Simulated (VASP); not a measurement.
# Ho2O (Cmcm) in VASP: single point with PBE

Aim: the single point of Ho2O with PBE.

Everything below comes from runs of VASP 6.6.1. Logs are shortened: lines on timing, memory, paths and dates and some standing lists are left out, and cuts for length are marked.

## 1. The cell of the first run

The structure is orthorhombic, space group Cmcm (No. 63). The conventional cell has a = 7.051 Å, b = 7.163 Å, c = 6.287 Å, α = 90.00°, β = 90.00°, γ = 90.00°. Within 3.0 Å of Ho (site symmetry 2) lie 2 O at 2.24 Å. Within 3.0 Å of O (site symmetry m2m) lie 4 Ho at 2.24 Å.

The cell was generated, and may not be a known phase.

## 2. Single point, PBE

Input file INCAR:

```
SYSTEM = Ho2O
PREC = Accurate
ENCUT = 600
EDIFF = 1E-6
ISMEAR = 0
SIGMA = 0.2
LREAL = .False.
LASPH = .True.
NELM = 200
ALGO = Normal
ISIF = 2
LWAVE = .False.
LCHARG = .True.
GGA = PE
LELF = .True.
LVHAR = .True.
NBANDS = 33
GGA_COMPAT = .False.
LMAXMIX = 6
```

Input file KPOINTS:

```
Automatic mesh
0
Gamma
  4 4 3
  0 0 0
```

Input file POSCAR:

```
Ho2O
1.0
    3.5256763965     -3.5812704503      0.0000000000
    3.5256763965      3.5812704503      0.0000000000
    0.0000000000      0.0000000000      6.2870857779
Ho O
4 2
Direct
    0.2254589529      0.2254589529      0.0000000000
    0.7745410471      0.7745410471      0.5000000000
    0.7745410471      0.7745410471      0.0000000000
    0.2254589529      0.2254589529      0.5000000000
    0.9988064055      0.0011935945      0.2500000000
    0.0011935945      0.9988064055      0.7500000000
```

Potentials or basis: VASP PAW PBE potentials, release 64 (Ho_3, O), 4f in core.

The run is started by

```bash
> cat potpaw_PBE.64/Ho_3/POTCAR potpaw_PBE.64/O/POTCAR > POTCAR
> mpirun -np 1 vasp_std > vasp.out
```

OUTCAR:

```text
SYSTEM = Ho2O
   PREC = Accurate
   ENCUT = 600
   EDIFF = 1E-6
   ISMEAR = 0
   LREAL = .False.
   LASPH = .True.
   NELM = 200
   ISIF = 2
   GGA = PE

 ion  position               nearest neighbor table
   1  0.225  0.225  0.000-   5 2.24   6 2.24   4 3.14   4 3.14   3 3.18   3 3.60   3 3.60
   2  0.775  0.775  0.500-   5 2.24   6 2.24   3 3.14   3 3.14   4 3.18   4 3.60   4 3.60
   3  0.775  0.775  0.000-   5 2.24   6 2.24   2 3.14   2 3.14   1 3.18   1 3.60   1 3.60
   4  0.225  0.225  0.500-   5 2.24   6 2.24   1 3.14   1 3.14   2 3.18   2 3.60   2 3.60
   5  0.999  0.001  0.250-   1 2.24   2 2.24   3 2.24   4 2.24
   6  0.001  0.999  0.750-   1 2.24   2 2.24   3 2.24   4 2.24

  LATTYP: Found a base centered orthorhombic cell.
 ALAT       =     7.0513527930
 B/A-ratio  =     1.0157683371
 C/A-ratio  =     0.8916141289

  Lattice vectors:

 A1 = (   3.5256763965,  -3.5812704503,   0.0000000000)
 A2 = (   3.5256763965,   3.5812704503,   0.0000000000)
 A3 = (   0.0000000000,   0.0000000000,   6.2870857779)

Analysis of symmetry for initial positions (statically):
=====================================================================
 Subroutine PRICEL returns:
 Original cell was already a primitive cell.

 Routine SETGRP: Setting up the symmetry group for a
 base centered orthorhombic supercell.

 Subroutine GETGRP returns: Found  8 space group operations
 (whereof  4 operations were pure point group operations)
 out of a pool of  8 trial point group operations.

The static configuration has the point symmetry C_2h.
 The point group associated with its full space group is D_2h.

Analysis of symmetry for dynamics (positions and initial velocities):
=====================================================================
 Subroutine PRICEL returns:
 Original cell was already a primitive cell.

 Routine SETGRP: Setting up the symmetry group for a
 base centered orthorhombic supercell.

 Subroutine GETGRP returns: Found  8 space group operations
 (whereof  4 operations were pure point group operations)
 out of a pool of  8 trial point group operations.

The dynamic configuration has the point symmetry C_2h.
 The point group associated with its full space group is D_2h.

 Subroutine INISYM returns: Found  8 space group operations
 (whereof  4 operations are pure point group operations),
 and found     1 'primitive' translations

----------------------------------------------------------------------------------------

                                     Primitive cell

  volume of cell :     158.7665

  direct lattice vectors                    reciprocal lattice vectors
     3.525676397 -3.581270450  0.000000000     0.141816759 -0.139615259  0.000000000
     3.525676397  3.581270450  0.000000000     0.141816759  0.139615259  0.000000000
     0.000000000  0.000000000  6.287085778     0.000000000  0.000000000  0.159056204

  length of vectors
     5.025524061  5.025524061  6.287085778     0.199008577  0.199008577  0.159056204

  position of ions in fractional coordinates (direct lattice)
     0.225458953  0.225458953  0.000000000
     0.774541047  0.774541047  0.500000000
     0.774541047  0.774541047  0.000000000
     0.225458953  0.225458953  0.500000000
     0.998806405  0.001193595  0.250000000
     0.001193595  0.998806405  0.750000000

  ion indices of the primitive-cell ions
   primitive index   ion index
                 1           1
                 2           2
                 3           3
                 4           4
                 5           5
                 6           6

----------------------------------------------------------------------------------------

 KPOINTS: Automatic mesh

Automatic generation of k-mesh.
 Grid dimensions read from file:
 generate k-points for:    4    4    3

 Generating k-lattice:

  Cartesian coordinates                     Fractional coordinates (reciprocal lattice)
     0.035454190 -0.034903815  0.000000000     0.250000000 -0.000000000  0.000000000
     0.035454190  0.034903815  0.000000000    -0.000000000  0.250000000  0.000000000
     0.000000000  0.000000000  0.053018735     0.000000000  0.000000000  0.333333333

  Length of vectors
     0.049752144  0.049752144  0.053018735

  Shift w.r.t. Gamma in fractional coordinates (k-lattice)
     0.000000000  0.000000000  0.000000000

 Subroutine IBZKPT returns following result:
 ===========================================

 Found     14 irreducible k-points:

 Following reciprocal coordinates:
            Coordinates               Weight
  0.000000  0.000000  0.000000      1.000000
  0.250000  0.000000  0.000000      4.000000
  0.500000  0.000000  0.000000      2.000000
  0.250000  0.250000  0.000000      2.000000
  0.500000  0.250000  0.000000      4.000000
 -0.250000  0.250000  0.000000      2.000000
  0.500000  0.500000  0.000000      1.000000
  0.000000  0.000000  0.333333      2.000000
  0.250000  0.000000  0.333333      8.000000
  0.500000  0.000000  0.333333      4.000000
  0.250000  0.250000  0.333333      4.000000
  0.500000  0.250000  0.333333      8.000000
 -0.250000  0.250000  0.333333      4.000000
  0.500000  0.500000  0.333333      2.000000
   k-points           NKPTS =     14   k-points in BZ     NKDIM =     14   number of bands    NBANDS=     33
   number of dos      NEDOS =    301   number of ions     NIONS =      6
   total plane-waves  NPLWV =  80000
   dimension x,y,z NGX =    40 NGY =   40 NGZ =   50
   dimension x,y,z NGXF=    80 NGYF=   80 NGZF=  100
   ions per type =               4   2
   NGX,Y,Z   is equivalent  to a cutoff of  13.23, 13.23, 13.22 a.u.
   NGXF,Y,Z  is equivalent  to a cutoff of  26.46, 26.46, 26.44 a.u.
 SYSTEM =  Ho2O
   PREC   = accura    normal or accurate (medium, high low for compatibility)
   ISTART =      0    job   : 0-new  1-cont  2-samecut
   ICHARG =      2    charge: 1-file 2-atom 10-const
   ISPIN  =      1    spin polarized calculation?
   LNONCOLLINEAR =      F non collinear calculations
   LSORBIT =      F    spin-orbit coupling
   LASPH  =      T    aspherical Exc in radial PAW
   ENCUT  =  600.0 eV  44.10 Ry    6.64 a.u.  10.04 10.04 12.56*2*pi/ulx,y,z
   NELM   =    200;   NELMIN=  2; NELMDL= -5     # of ELM steps
   EDIFF  = 0.1E-05   stopping-criterion for ELM
   LREAL  =      F    real-space projection
   EDIFFG = 0.1E-04   stopping-criterion for IOM
   NSW    =      0    number of steps for IOM
   IBRION =     -1    ionic relax: 0-MD 1-quasi-New 2-CG
   NFREE  =      0    steps in history (QN), initial steepest desc. (CG)
   ISIF   =      2    stress and relaxation
   ISYM   =      2    0-nonsym 1-usesym 2-fastsym
   POTIM  = 0.5000    time-step for ionic-motion
   TEBEG  =    0.0;   TEEND  =   0.0 temperature during run
   PSTRESS=    0.0 pullay stress
   NELECT =      48.0000    total number of electrons
   NUPDOWN=      -1.0000    fix difference up-down
   EMIN   =  10.00;   EMAX   =-10.00  energy-range for DOS
   EFERMI =   0.00;   METHOD = LEGACY
   ISMEAR =     0;   SIGMA  =   0.20  broadening in eV -4-tet -1-fermi 0-gaus
   EFERMI_NEDOS =   21; number of points for ismear=-14 and -15
   IALGO  =     38    algorithm
   IMIX   =      4    mixing-type and parameters
     AMIX     =   0.40;   BMIX     =  1.00
     AMIX_MAG =   1.60;   BMIX_MAG =  1.00
  volume/ion in A,a.u.               =      26.46       178.57
  Fermi-wavevector in a.u.,A,eV,Ry     =   1.098759  2.076353 16.425910  1.207270
  Thomas-Fermi vector in A             =   2.235142
   LORBIT       =      0    0 simple, 1 ext, 2 COOP (PROOUT), +10 PAW based schemes
   GGA     = PE    functional components
   LHFCALC =     F    Hartree Fock is set to
   AEXX    =    0.0000 exact exchange contribution
   IVDW    =     0    specifies the selected vdW correction
   LEPSILON=     F    determine dielectric tensor
   LRPA    =     F    only Hartree local field effects (RPA)
 non-spin polarized calculation
 Gauss-broadening in eV      SIGMA  =   0.20
  energy-cutoff  :      600.00
  volume of cell :      158.77
 maximum number of plane-waves:      5317
   NGX = 21   NGY = 21   NGZ = 25

 number of electron      48.0000006 magnetization

 Free energy of the ion-electron system (eV)
  ---------------------------------------------------
  ext. energy  EPLUGINS =         0.00000000
  ---------------------------------------------------
  free energy    TOTEN  =       -35.50400852 eV

  energy without entropy =      -35.33355774  energy(sigma->0) =      -35.41878313

 E-fermi :   2.7148     XC(G=0):  -9.2687

 val. band max:        2.6988279229   @ k =   0.2500   0.2500   0.3333
 cond. band min:       2.7544882350   @ k =  -0.2500   0.2500   0.0000
 fundamental gap:      0.0556603121
 Fermi energy:         2.7147835106

 k-point     1 :       0.0000    0.0000    0.0000
  band No.  band energies     occupation
      1     -22.8339      2.00000
      2     -22.6323      2.00000
      3     -22.3849      2.00000
      4     -22.1343      2.00000
      5     -21.9851      2.00000
      6     -21.8697      2.00000
[... 25 lines left out ...]
     32       5.5265      0.00000
     33       6.3900      0.00000

 k-point     2 :       0.2500    0.0000    0.0000
  band No.  band energies     occupation
      1     -22.8220      2.00000
      2     -22.6147      2.00000
      3     -22.3969      2.00000
      4     -22.1147      2.00000
      5     -21.9595      2.00000
      6     -21.8444      2.00000
[... 25 lines left out ...]
     32       5.1415      0.00000
     33       6.0896      0.00000

 k-point     3 :       0.5000    0.0000    0.0000
  band No.  band energies     occupation
      1     -22.8094      2.00000
      2     -22.5959      2.00000
      3     -22.4096      2.00000
      4     -22.0929      2.00000
      5     -21.9133      2.00000
      6     -21.8604      2.00000
[... 25 lines left out ...]
     32       5.0484      0.00000
     33       5.5116      0.00000

 k-point     4 :       0.2500    0.2500    0.0000
  band No.  band energies     occupation
      1     -22.8102      2.00000
      2     -22.5960      2.00000
      3     -22.4088      2.00000
      4     -22.0929      2.00000
      5     -22.0217      2.00000
      6     -21.8993      2.00000
[... 25 lines left out ...]
     32       5.3650      0.00000
     33       5.4644      0.00000

 k-point     5 :       0.5000    0.2500    0.0000
  band No.  band energies     occupation
      1     -22.8039      2.00000
      2     -22.6315      2.00000
      3     -22.4140      2.00000
      4     -22.1292      2.00000
      5     -22.0056      2.00000
      6     -21.8821      2.00000
[... 244 lines left out ...]
 k-point    12 :       0.5000    0.2500    0.3333
  band No.  band energies     occupation
      1     -22.6092      2.00000
      2     -22.5643      2.00000
      3     -22.1815      2.00000
      4     -22.1576      2.00000
      5     -21.9754      2.00000
      6     -21.9132      2.00000
[... 25 lines left out ...]
     32       5.0155      0.00000
     33       5.6365      0.00000

 k-point    13 :      -0.2500    0.2500    0.3333
  band No.  band energies     occupation
      1     -22.6201      2.00000
      2     -22.5799      2.00000
      3     -22.1767      2.00000
      4     -22.1703      2.00000
      5     -21.8895      2.00000
      6     -21.8294      2.00000
[... 25 lines left out ...]
     32       4.9699      0.00000
     33       5.1424      0.00000

 k-point    14 :       0.5000    0.5000    0.3333
  band No.  band energies     occupation
      1     -22.6113      2.00000
      2     -22.5933      2.00000
      3     -22.1854      2.00000
      4     -22.1823      2.00000
      5     -22.0219      2.00000
      6     -21.9580      2.00000
[... 25 lines left out ...]
     32       5.4599      0.00000
     33       5.8162      0.00000

------------------------ aborting loop because EDIFF is reached ----------------------------------------

  FORCE on cell =-STRESS in cart. coord.  units (eV):
  Direction    XX          YY          ZZ          XY          YZ          ZX
  --------------------------------------------------------------------------------------
  -------------------------------------------------------------------------------------
  Total        0.9164440      0.4644070      0.9129318      0.0000000      0.0000000      0.0000000
  in kB        9.2482071      4.6865196      9.2127644      0.0000000      0.0000000      0.0000000
  external PRESSURE =       7.7158304 kB  Pullay stress =       0.0000000 kB

 VOLUME and BASIS-vectors are now :
 -----------------------------------------------------------------------------
  energy-cutoff  :      600.00
  volume of cell :      158.77
      direct lattice vectors                 reciprocal lattice vectors
     3.525676397 -3.581270450  0.000000000     0.141816759 -0.139615259  0.000000000
     3.525676397  3.581270450  0.000000000     0.141816759  0.139615259  0.000000000
     0.000000000  0.000000000  6.287085778     0.000000000  0.000000000  0.159056204

 POSITION                                       TOTAL-FORCE (eV/Angst)
 -----------------------------------------------------------------------------------
      1.58979      0.00000      0.00000         0.132180      0.000000     -0.000000
      5.46156      0.00000      3.14354        -0.132180      0.000000      0.000000
      5.46156      0.00000      0.00000        -0.132180      0.000000     -0.000000
      1.58979      0.00000      3.14354         0.132180      0.000000     -0.000000
      3.52568     -3.57272      1.57177         0.000000     -0.002333      0.000000
      3.52568      3.57272      4.71531         0.000000      0.002333     -0.000000
 -----------------------------------------------------------------------------------
    total drift:                                0.000000      0.000000      0.000000

  FREE ENERGIE OF THE ION-ELECTRON SYSTEM (eV)
  ---------------------------------------------------
  free  energy   TOTEN  =       -35.5040085185 eV

  energy  without entropy=      -35.3335577411  energy(sigma->0) =      -35.41878313
```

It took 2 min on 1 thread of Intel Xeon Platinum 8259CL at 2.50GHz (Skylake/Cascade Lake), shared host; peak memory 0.3 GiB.

What came out:

```yaml
Free_energy: -35.5040 eV
Pressure: 0.8 GPa
Largest_force: 0.132 eV/Å
Band_gap_on_the_k_mesh: zero (bands 24 and 25 overlap by 0.40 eV)
```

Forces in eV/Å, atoms in the order of the input:
```
Ho   0.132  0.000  0.000
Ho  -0.132  0.000  0.000
Ho  -0.132  0.000  0.000
Ho   0.132  0.000  0.000
O    0.000 -0.002  0.000
O    0.000  0.002  0.000
```

Stress tensor (GPa, compression positive):
```
0.92 0.00 0.00
0.00 0.47 0.00
0.00 0.00 0.92
```

Levels at points of the mesh, in eV from the Fermi level:
| k point | band 21 | band 22 | band 23 | band 24 | band 25 | band 26 | band 27 | band 28 |
| --- | --- | --- | --- | --- | --- | --- | --- | --- |
| (0.00, 0.00, 0.00) | -3.66 | -0.85 | -0.85 | -0.76 | -0.14 | 0.12 | 0.20 | 0.59 |
| (0.50, 0.00, 0.00) | -1.69 | -1.42 | -0.48 | -0.21 | 0.33 | 0.58 | 0.60 | 0.78 |
| (0.50, 0.50, 0.00) | -1.48 | -1.44 | -0.49 | 0.26 | 0.28 | 0.33 | 0.33 | 1.80 |

Caveat: spin-orbit coupling is left out, which moves the levels of the heavy elements; the 4f electrons are frozen in the core, so they carry no moment and show no levels; the run has no spin polarisation. With open d or f shells a metallic result of PBE can be an artefact of self-interaction; +U or a hybrid may open a gap.

The gap in the log of VASP goes by the Fermi energy; the results here count the filled bands.